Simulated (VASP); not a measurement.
Here is a VASP 6.6.1 calculation.

INCAR

```
SYSTEM = AlB3P4
PREC = Accurate
ENCUT = 500
EDIFF = 1E-6
ISMEAR = 0
SIGMA = 0.2
LREAL = .False.
LASPH = .True.
NELM = 120
ALGO = Normal
ISIF = 2
LWAVE = .False.
LCHARG = .True.
GGA = PE
LELF = .True.
LVHAR = .True.
NBANDS = 26
GGA_COMPAT = .False.
```

The input KPOINTS:

```
regular mesh
0
Gamma
  4 4 3
  0 0 0
```

File POSCAR:

```
AlB3P4
1.0
    4.2382663719      0.0000000000      0.0000000000
    0.0000000000      4.2382663719      0.0000000000
    0.0000000000      0.0000000000      5.5400759501
Al B P
1 3 4
Direct
    0.0000000000      0.0000000000      0.4955234819
    0.0000000000      0.0000000000      0.1012186859
    0.5000000000      0.0000000000      0.6454775225
    0.0000000000      0.5000000000      0.6454775225
    0.5000000000      0.0000000000     -0.0025154460
    0.0000000000      0.5000000000     -0.0025154460
    0.5000000000      0.5000000000      0.1530754918
    0.5000000000      0.5000000000      0.5762669673
```

Potentials or basis: VASP PAW PBE potentials, release 64 (Al, B, P).

Run with:

```console
$ cat potpaw_PBE.64/Al/POTCAR potpaw_PBE.64/B/POTCAR potpaw_PBE.64/P/POTCAR > POTCAR
$ mpirun -np 1 vasp_std > vasp.out
```

Task: Estimate the band gap on the k mesh.

Result: Zero (bands 16 and 17 overlap by 1.76 eV).

Task: What does it give for the largest force?

Result: 0.089 eV/Å.

Stress tensor (GPa, compression positive):
```
 0.19  0.00  0.00
 0.00  0.19  0.00
 0.00  0.00 -0.63
```

Caveat: the k points lie up to 0.38 Å⁻¹ apart, too coarse for converged energies and pressures of a metal.

Timing: the PBE single point behind this (8 atoms in its input) took 53 s of wall time on one MPI rank of AMD EPYC 7571. The host was shared, so the time is rough.
